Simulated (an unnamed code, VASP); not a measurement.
# MgSe in VASP and in the unnamed code

```xyz
2
Lattice="0.0000 2.9735 3.0627 2.9735 0.0000 3.0627 2.9735 2.9735 0.0000" Properties=species:S:1:pos:R:3 pbc="T T T"
Mg    0.0000    0.0000    0.0000
Se    1.4868    1.4868    1.5314
```

Change from the starting cell: uniaxial_z strain +3.0%.

Alike in both runs: task single point; functional r2SCAN; k mesh 8 × 8 × 8; no spin polarisation.

```csv
,VASP,unnamed code
version,VASP 6.6.1,unnamed code
potentials or method,"VASP PAW PBE potentials, release 64 (Mg, Se)","plane waves, PAW"
plane-wave cutoff (eV),660,500
occupations,"gaussian, width 0.01 eV",fixed
valence electrons in the cell,8,26
```

The unnamed code gave:

| Property | Result |
| --- | --- |
| gap on the k mesh at the Fermi level (eV) | 3.16 |
| pressure (GPa) | -1.4 |
| traceless stress, the component that is largest in VASP (GPa) | -0.46 |

Task: What did VASP give for the same quantities?

Result: gap on the k mesh at the Fermi level (eV): 3.15; pressure (GPa): -1.6; traceless stress, the component that is largest in VASP (GPa): -0.46.

VASP's potentials were made for PBE, not for r2SCAN. VASP's potentials hold 8 valence electrons a cell and the unnamed code's 26, so a difference there can come from the potentials and not from the codes.

Run times:

|  | VASP | unnamed code |
| --- | --- | --- |
| wall time | not given | 5.3 s |
| run on | 1 core | 2 threads |
| processor | Intel Xeon 6975P-C (Granite Rapids) | AMD EPYC 7R13 (Zen 3) |
| launch command | `mpirun -np 1 vasp_std > vasp.out` | `dft run input.yaml --threads 2 --pin off --max-ram 29491MiB --backend cpu --events-out ev --progress --plain --runs-dir out` |

Each time is that of a single run on a shared host, so it is rough. A time includes anything else that the run computed. The unnamed code was a development build. These times show the scale of the cost.
